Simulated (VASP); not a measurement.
Here is a VASP 6.6.1 calculation.

Contents of INCAR:

```
SYSTEM = InSb
PREC     = Accurate       ! precision mode
ENCUT    = 400            ! plane-wave cutoff, eV
EDIFF    = 1E-6           ! SCF threshold, eV
ISMEAR   = 0              ! smearing method
SIGMA    = 0.02           ! smearing width, eV
LREAL    = .False.        ! projectors in reciprocal space
LASPH    = .True.         ! aspherical terms in the spheres
NELM     = 120            ! most SCF steps
ALGO     = Normal         ! electronic algorithm
ISIF     = 2              ! what is computed and relaxed
LWAVE    = .False.        ! write WAVECAR
LCHARG   = .False.        ! write CHGCAR
LDIPOL   = .True.       
IDIPOL   = 3            
DIPOL    = 0.5 0.5 0.500
GGA      = PE             ! functional
IVDW     = 12             ! dispersion correction
NBANDS   = 16             ! bands
GGA_COMPAT= .False.      
NELMDL   = -8
```

File KPOINTS:

```
regular mesh
0
Gamma
  9 9 1
  0 0 0
```

Contents of POSCAR:

```
InSb
1.0
    4.5040000000      0.0000000000      0.0000000000
   -2.2520000000      3.9005784186      0.0000000000
    0.0000000000      0.0000000000     28.0000000000
In Sb
1 1
Direct
    0.3333333333      0.6666666667      0.5000000000
    0.6666666667      0.3333333333      0.5000000000
```

Potentials or basis: VASP PAW PBE potentials, release 64 (In_d, Sb).

The run is started by

```bash
$ cat potpaw_PBE.64/In_d/POTCAR potpaw_PBE.64/Sb/POTCAR > POTCAR
$ mpirun -np 1 vasp_std > vasp.out
```

(1) Predict the dispersion energy per atom.

(2) Estimate the band gap on the k mesh.

Results:

(1) -0.154 eV.

(2) 0.17 eV (least direct gap 0.74 eV).

Caveat: semilocal functionals underestimate gaps, and a narrow one can read as zero; spin-orbit coupling is left out, which moves the levels of the heavy elements.

The PBE+D3(BJ) single point behind this (2 atoms in its input) took 4.7 min of wall time on one MPI rank of Intel Xeon 8481C. The host was shared, so the time is rough.
